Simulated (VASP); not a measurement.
Input of a VASP 6.6.1 run:

Contents of INCAR:

```
PREC = Accurate
ENCUT = 520
EDIFF = 1E-6
ISMEAR = 0
SIGMA = 0.1
LREAL = F
LASPH = T
NELM = 150
ALGO = Normal
ISIF = 2
LWAVE = F
LCHARG = F
ISPIN = 2
MAGMOM = 0 0.77 0 0 0 0 0 0 0 0
LORBIT = 11
LMAXMIX = 4
GGA = PE
NBANDS = 44
```

File KPOINTS:

```
regular mesh
0
Gamma
  6 6 6
```

Contents of POSCAR:

```
ScTiC4N4
1.0
    6.2535563075      0.0000000000      0.0000000000
    0.0000000000      6.2535563075      0.0000000000
    0.0000000000      0.0000000000      6.2535563075
Sc Ti C N
1 1 4 4
Direct
    0.0000000000      0.0000000000      0.0000000000
    0.5000000000      0.5000000000      0.5000000000
    0.2064443884      0.2064443884      0.2064443884
    0.2064443884      0.7935556116      0.7935556116
    0.7935556116      0.2064443884      0.7935556116
    0.7935556116      0.7935556116      0.2064443884
    0.3158493270      0.3158493270      0.3158493270
    0.3158493270      0.6841506730      0.6841506730
    0.6841506730      0.3158493270      0.6841506730
    0.6841506730      0.6841506730      0.3158493270
```

Potentials or basis: VASP PAW PBE potentials, release 64 (Sc_sv, Ti_sv, C, N).

Command:

```console
$ cat potpaw_PBE.64/Sc_sv/POTCAR potpaw_PBE.64/Ti_sv/POTCAR potpaw_PBE.64/C/POTCAR potpaw_PBE.64/N/POTCAR > POTCAR
$ mpirun -np 1 vasp_std > vasp.out
```

(1) Estimate the largest force.

(2) Estimate the pressure.

(3) What does it give for the site moments?

(4) Predict the net moment.

Answers

(1) 0.289 eV/Å.

(2) 0.3 GPa.

(3) Sc -0.02; Ti +0.86; C +0.05; N -0.03 μB.

(4) 1.33 μB per cell.

Run time: the PBE single point behind this (10 atoms in its input) needed 8.8 min of wall time on one MPI rank of Intel Xeon 8481C. The host was shared with other jobs, which can slow a run.
